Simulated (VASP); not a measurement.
# Te2Pt in VASP: single point with PBE+D3(BJ)

Aim: the single point of Te2Pt with PBE+D3(BJ).

Program: VASP 6.6.1. These are calculated values, not measurements. Logs are shortened: lines on timing, memory, paths and dates and some standing lists are left out, and cuts for length are marked.

## (1) The cell of the first run

The cell holds a slab with vacuum, 3 atoms: a = 4.124 Å, b = 4.124 Å, c = 28.000 Å, α = 90.00°, β = 90.00°, γ = 120.00°.

## (2) Single point, PBE+D3(BJ)

Contents of INCAR:

```
SYSTEM = Te2Pt
PREC = Accurate
ENCUT = 400
EDIFF = 1E-6
ISMEAR = 0
SIGMA = 0.04
LREAL = .False.
LASPH = .True.
NELM = 120
ALGO = Normal
ISIF = 2
LWAVE = .False.
LCHARG = .False.
LDIPOL = .True.
IDIPOL = 3
DIPOL = 0.5 0.5 0.325
GGA = PE
IVDW = 12
NBANDS = 18
GGA_COMPAT = .False.
NELMDL = -8
```

Contents of KPOINTS:

```
Automatic mesh
0
Gamma
  12 12 1
  0 0 0
```

Contents of POSCAR:

```
Te2Pt
1.0
    4.1235613307      0.0000000000      0.0000000000
   -2.0617806654      3.5711088665      0.0000000000
    0.0000000000      0.0000000000     28.0000000000
Te Pt
2 1
Direct
    0.3333333333      0.6666666667      0.2775459632
    0.6666666667      0.3333333333      0.3726137999
    0.0000000000      0.0000000000      0.3252324169
```

Potentials or basis: VASP PAW PBE potentials, release 64 (Te, Pt).

The run is started by

```sh
> cat potpaw_PBE.64/Te/POTCAR potpaw_PBE.64/Pt/POTCAR > POTCAR
> mpirun -np 1 vasp_std > vasp.out
```

OUTCAR:

```text
SYSTEM = Te2Pt
   PREC = Accurate
   ENCUT = 400
   EDIFF = 1E-6
   ISMEAR = 0
   LREAL = .False.
   LASPH = .True.
   NELM = 120
   ISIF = 2
   GGA = PE
   IVDW = 12
   NELMDL = -8
 IVDW          = 12

 ion  position               nearest neighbor table
   1  0.333  0.667  0.278-   3 2.73   3 2.73   3 2.73   2 3.57   2 3.57   2 3.57
   2  0.667  0.333  0.373-   3 2.73   3 2.73   3 2.73   1 3.57   1 3.57   1 3.57
   3  0.000  0.000  0.325-   2 2.73   2 2.73   2 2.73   1 2.73   1 2.73   1 2.73

  LATTYP: Found a hexagonal cell.
 ALAT       =     4.1235613307
 C/A-ratio  =     6.7902470109

  Lattice vectors:

 A1 = (   4.1235613307,   0.0000000000,   0.0000000000)
 A2 = (  -2.0617806654,   3.5711088665,   0.0000000000)
 A3 = (   0.0000000000,   0.0000000000,  28.0000000000)

Analysis of symmetry for initial positions (statically):
=====================================================================
 Subroutine PRICEL returns:
 Original cell was already a primitive cell.

 Routine SETGRP: Setting up the symmetry group for a
 hexagonal supercell.

 Subroutine GETGRP returns: Found  6 space group operations
 (whereof  6 operations were pure point group operations)
 out of a pool of 24 trial point group operations.

The static configuration has the point symmetry C_3v.

Analysis of symmetry for dynamics (positions and initial velocities):
=====================================================================
 Subroutine PRICEL returns:
 Original cell was already a primitive cell.

 Routine SETGRP: Setting up the symmetry group for a
 hexagonal supercell.

 Subroutine GETGRP returns: Found  6 space group operations
 (whereof  6 operations were pure point group operations)
 out of a pool of 24 trial point group operations.

The dynamic configuration has the point symmetry C_3v.

 Subroutine INISYM returns: Found  6 space group operations
 (whereof  6 operations are pure point group operations),
 and found     1 'primitive' translations

----------------------------------------------------------------------------------------

                                     Primitive cell

  volume of cell :     412.3192

  direct lattice vectors                    reciprocal lattice vectors
     4.123561331  0.000000000  0.000000000     0.242508822  0.140012534  0.000000000
    -2.061780665  3.571108866  0.000000000     0.000000000  0.280025067  0.000000000
     0.000000000  0.000000000 28.000000000     0.000000000  0.000000000  0.035714286

  length of vectors
     4.123561331  4.123561331 28.000000000     0.280025067  0.280025067  0.035714286

  position of ions in fractional coordinates (direct lattice)
     0.333333333  0.666666667  0.277545963
     0.666666667  0.333333333  0.372613800
     0.000000000  0.000000000  0.325232417

  ion indices of the primitive-cell ions
   primitive index   ion index
                 1           1
                 2           2
                 3           3

----------------------------------------------------------------------------------------

 KPOINTS: Automatic mesh

Automatic generation of k-mesh.
 Grid dimensions read from file:
 generate k-points for:   12   12    1

 Generating k-lattice:

  Cartesian coordinates                     Fractional coordinates (reciprocal lattice)
     0.020209068  0.011667711  0.000000000     0.083333333  0.000000000  0.000000000
     0.000000000  0.023335422  0.000000000     0.000000000  0.083333333  0.000000000
     0.000000000  0.000000000  0.035714286     0.000000000  0.000000000  1.000000000

  Length of vectors
     0.023335422  0.023335422  0.035714286

  Shift w.r.t. Gamma in fractional coordinates (k-lattice)
     0.000000000  0.000000000  0.000000000

 Subroutine IBZKPT returns following result:
 ===========================================

 Found     19 irreducible k-points:

 Following reciprocal coordinates:
            Coordinates               Weight
  0.000000  0.000000  0.000000      1.000000
  0.083333  0.000000  0.000000      6.000000
  0.166667  0.000000  0.000000      6.000000
  0.250000  0.000000  0.000000      6.000000
  0.333333  0.000000  0.000000      6.000000
  0.416667  0.000000  0.000000      6.000000
[... 11 lines left out ...]
  0.333333  0.250000  0.000000     12.000000
  0.333333  0.333333  0.000000      2.000000
   k-points           NKPTS =     19   k-points in BZ     NKDIM =     19   number of bands    NBANDS=     18
   number of dos      NEDOS =    301   number of ions     NIONS =      3
   total plane-waves  NPLWV = 150528
   dimension x,y,z NGX =    28 NGY =   28 NGZ =  192
   dimension x,y,z NGXF=    56 NGYF=   56 NGZF=  384
   ions per type =               2   1
   NGX,Y,Z   is equivalent  to a cutoff of  11.29, 11.29, 11.40 a.u.
   NGXF,Y,Z  is equivalent  to a cutoff of  22.58, 22.58, 22.80 a.u.
 SYSTEM =  Te2Pt
   PREC   = accura    normal or accurate (medium, high low for compatibility)
   ISTART =      0    job   : 0-new  1-cont  2-samecut
   ICHARG =      2    charge: 1-file 2-atom 10-const
   ISPIN  =      1    spin polarized calculation?
   LNONCOLLINEAR =      F non collinear calculations
   LSORBIT =      F    spin-orbit coupling
   LASPH  =      T    aspherical Exc in radial PAW
   ENCUT  =  400.0 eV  29.40 Ry    5.42 a.u.   6.72  6.72 45.66*2*pi/ulx,y,z
   NELM   =    120;   NELMIN=  2; NELMDL= -8     # of ELM steps
   EDIFF  = 0.1E-05   stopping-criterion for ELM
   LREAL  =      F    real-space projection
   EDIFFG = 0.1E-04   stopping-criterion for IOM
   NSW    =      0    number of steps for IOM
   IBRION =     -1    ionic relax: 0-MD 1-quasi-New 2-CG
   NFREE  =      0    steps in history (QN), initial steepest desc. (CG)
   ISIF   =      2    stress and relaxation
   ISYM   =      2    0-nonsym 1-usesym 2-fastsym
   POTIM  = 0.5000    time-step for ionic-motion
   TEBEG  =    0.0;   TEEND  =   0.0 temperature during run
   PSTRESS=    0.0 pullay stress
   NELECT =      22.0000    total number of electrons
   NUPDOWN=      -1.0000    fix difference up-down
   EMIN   =  10.00;   EMAX   =-10.00  energy-range for DOS
   EFERMI =   0.00;   METHOD = LEGACY
   ISMEAR =     0;   SIGMA  =   0.04  broadening in eV -4-tet -1-fermi 0-gaus
   EFERMI_NEDOS =   21; number of points for ismear=-14 and -15
   IALGO  =     38    algorithm
   IMIX   =      4    mixing-type and parameters
     AMIX     =   0.40;   BMIX     =  1.00
     AMIX_MAG =   1.60;   BMIX_MAG =  1.00
  volume/ion in A,a.u.               =     137.44       927.49
  Fermi-wavevector in a.u.,A,eV,Ry     =   0.616318  1.164671  5.168136  0.379847
  Thomas-Fermi vector in A             =   1.674003
   LORBIT       =      0    0 simple, 1 ext, 2 COOP (PROOUT), +10 PAW based schemes
   GGA     = PE    functional components
   LHFCALC =     F    Hartree Fock is set to
   AEXX    =    0.0000 exact exchange contribution
   IVDW    =    12    specifies the selected vdW correction
   LEPSILON=     F    determine dielectric tensor
   LRPA    =     F    only Hartree local field effects (RPA)
 non-spin polarized calculation
 Gauss-broadening in eV      SIGMA  =   0.04
  energy-cutoff  :      400.00
  volume of cell :      412.32
 maximum number of plane-waves:      7531
 NGX is ok and might be reduce to    28
   NGX = 13   NGY = 13   NGZ = 91

 dipolmoment           0.000000      0.000000     -0.000001 electrons x Angstroem

 number of electron      21.9999997 magnetization

 dipolmoment           0.000000      0.000000      0.000311 electrons x Angstroem

 Free energy of the ion-electron system (eV)
  ---------------------------------------------------
  ext. energy  EPLUGINS =         0.00000000
  ---------------------------------------------------
  free energy    TOTEN  =       -13.44030694 eV

  energy without entropy =      -13.44030694  energy(sigma->0) =      -13.44030694

 E-fermi :  -2.3362     XC(G=0):  -2.4405

 val. band max:       -2.5540176188   @ k =   0.1667   0.0833   0.0000
 cond. band min:      -1.7921871027   @ k =   0.2500   0.0000   0.0000
 fundamental gap:      0.7618305162
 Fermi energy:        -2.3362329068

 k-point     1 :       0.0000    0.0000    0.0000
  band No.  band energies     occupation
      1     -15.2009      2.00000
      2     -13.1267      2.00000
      3      -7.5356      2.00000
      4      -7.5356      2.00000
      5      -7.2696      2.00000
      6      -5.6957      2.00000
[... 10 lines left out ...]
     17       2.2783      0.00000
     18       2.6637      0.00000

 k-point     2 :       0.0833    0.0000    0.0000
  band No.  band energies     occupation
      1     -15.1322      2.00000
      2     -13.1336      2.00000
      3      -7.5397      2.00000
      4      -7.4974      2.00000
      5      -7.2157      2.00000
      6      -5.7559      2.00000
[... 10 lines left out ...]
     17       2.3690      0.00000
     18       2.6380      0.00000

 k-point     3 :       0.1667    0.0000    0.0000
  band No.  band energies     occupation
      1     -14.9328      2.00000
      2     -13.1558      2.00000
      3      -7.5353      2.00000
      4      -7.3913      2.00000
      5      -7.0727      2.00000
      6      -5.9798      2.00000
[... 10 lines left out ...]
     17       2.6852      0.00000
     18       2.9582      0.00000

 k-point     4 :       0.2500    0.0000    0.0000
  band No.  band energies     occupation
      1     -14.6238      2.00000
      2     -13.1971      2.00000
      3      -7.5248      2.00000
      4      -7.2467      2.00000
      5      -6.9689      2.00000
      6      -6.3270      2.00000
[... 10 lines left out ...]
     17       3.1046      0.00000
     18       3.3950      0.00000

 k-point     5 :       0.3333    0.0000    0.0000
  band No.  band energies     occupation
      1     -14.2474      2.00000
      2     -13.2648      2.00000
      3      -7.7850      2.00000
      4      -7.1172      2.00000
      5      -6.9923      2.00000
      6      -6.2743      2.00000
[... 10 lines left out ...]
     17       3.3516      0.00000
     18       3.7236      0.00000

 k-point     6 :       0.4167    0.0000    0.0000
  band No.  band energies     occupation
      1     -13.8707      2.00000
      2     -13.3769      2.00000
      3      -8.2642      2.00000
      4      -7.0473      2.00000
      5      -6.7261      2.00000
      6      -6.1363      2.00000
[... 10 lines left out ...]
     17       3.7652      0.00000
     18       4.4041      0.00000

 k-point     7 :       0.5000    0.0000    0.0000
  band No.  band energies     occupation
      1     -13.5766      2.00000
      2     -13.5629      2.00000
      3      -8.4700      2.00000
      4      -7.0294      2.00000
      5      -6.4022      2.00000
      6      -6.2734      2.00000
[... 10 lines left out ...]
     17       3.8808      0.00000
     18       4.5962      0.00000

 k-point     8 :       0.0833    0.0833    0.0000
  band No.  band energies     occupation
      1     -14.9981      2.00000
      2     -13.1481      2.00000
      3      -7.5357      2.00000
      4      -7.4276      2.00000
      5      -7.1172      2.00000
      6      -5.8477      2.00000
[... 10 lines left out ...]
     17       2.6301      0.00000
     18       2.6328      0.00000
[... 124 lines left out ...]
     17       3.9272      0.00000
     18       3.9817      0.00000

 k-point    15 :       0.3333    0.1667    0.0000
  band No.  band energies     occupation
      1     -13.7705      2.00000
      2     -13.3630      2.00000
      3      -8.1008      2.00000
      4      -7.1909      2.00000
      5      -6.7836      2.00000
      6      -6.1213      2.00000
[... 10 lines left out ...]
     17       4.1783      0.00000
     18       4.4127      0.00000

 k-point    16 :       0.4167    0.1667    0.0000
  band No.  band energies     occupation
      1     -13.5412      2.00000
      2     -13.4911      2.00000
      3      -8.2908      2.00000
      4      -7.1726      2.00000
      5      -6.6393      2.00000
      6      -6.1581      2.00000
[... 10 lines left out ...]
     17       4.1195      0.00000
     18       4.2006      0.00000

 k-point    17 :       0.2500    0.2500    0.0000
  band No.  band energies     occupation
      1     -13.8009      2.00000
      2     -13.3307      2.00000
      3      -7.8778      2.00000
      4      -7.2669      2.00000
      5      -7.0030      2.00000
      6      -6.1693      2.00000
[... 10 lines left out ...]
     17       4.4325      0.00000
     18       4.5214      0.00000

 k-point    18 :       0.3333    0.2500    0.0000
  band No.  band energies     occupation
      1     -13.5615      2.00000
      2     -13.4055      2.00000
      3      -8.0875      2.00000
      4      -7.2455      2.00000
      5      -7.0606      2.00000
      6      -6.1034      2.00000
[... 10 lines left out ...]
     17       4.4497      0.00000
     18       4.7992      0.00000

 k-point    19 :       0.3333    0.3333    0.0000
  band No.  band energies     occupation
      1     -13.4555      2.00000
      2     -13.4454      2.00000
      3      -8.0370      2.00000
      4      -7.2701      2.00000
      5      -7.2669      2.00000
      6      -6.0702      2.00000
[... 10 lines left out ...]
     17       4.4779      0.00000
     18       4.6822      0.00000

------------------------ aborting loop because EDIFF is reached ----------------------------------------

 vacuum level on the upper side and lower side of the slab       (xc-potential included)        -0.004        -0.007

 Edisp (eV)   -0.97125

 E8    (eV) :    -0.4747

  FORCE on cell =-STRESS in cart. coord.  units (eV):
  Direction    XX          YY          ZZ          XY          YZ          ZX
  --------------------------------------------------------------------------------------
  -------------------------------------------------------------------------------------
  Total      -2.71985    -2.71985    -0.02905     0.00000    -0.00000    -0.00000
  in kB     -10.56871   -10.56871    -0.11288     0.00000    -0.00000    -0.00000
  external pressure =       -7.08 kB  Pullay stress =        0.00 kB

 VOLUME and BASIS-vectors are now :
 -----------------------------------------------------------------------------
  energy-cutoff  :      400.00
  volume of cell :      412.32
      direct lattice vectors                 reciprocal lattice vectors
     4.123561331  0.000000000  0.000000000     0.242508822  0.140012534  0.000000000
    -2.061780665  3.571108866  0.000000000     0.000000000  0.280025067  0.000000000
     0.000000000  0.000000000 28.000000000     0.000000000  0.000000000  0.035714286

 POSITION                                       TOTAL-FORCE (eV/Angst)
 -----------------------------------------------------------------------------------
     -0.00000      2.38074      7.77129         0.000000      0.000000      0.028171
      2.06178      1.19037     10.43319        -0.000000     -0.000000      0.022052
      0.00000      0.00000      9.10651         0.000000     -0.000000     -0.050223
 -----------------------------------------------------------------------------------
    total drift:                                0.000000     -0.000000      0.000111

  FREE ENERGIE OF THE ION-ELECTRON SYSTEM (eV)
  ---------------------------------------------------
  free  energy   TOTEN  =       -14.4115585743 eV

  energy  without entropy=      -14.4115585743  energy(sigma->0) =      -14.41155857

 vacuum level on the upper side and lower side of the slab         2.310         2.306
```

Run time: 2.8 min. Hardware: 1 thread of Intel Xeon 8481C, shared host; peak memory 0.44 GiB.

Results:

```
Free energy                : -14.4116 eV
Largest force              : 0.050 eV/Å
Band gap on the k mesh     : 0.76 eV (least direct gap 0.91 eV)
Dispersion energy per atom : -0.324 eV
```

Forces on the atoms (eV/Å):
```
Te   0.000  0.000  0.028
Te   0.000  0.000  0.022
Pt   0.000  0.000 -0.050
```

Caveat: spin-orbit coupling is left out, which moves the levels of the heavy elements.
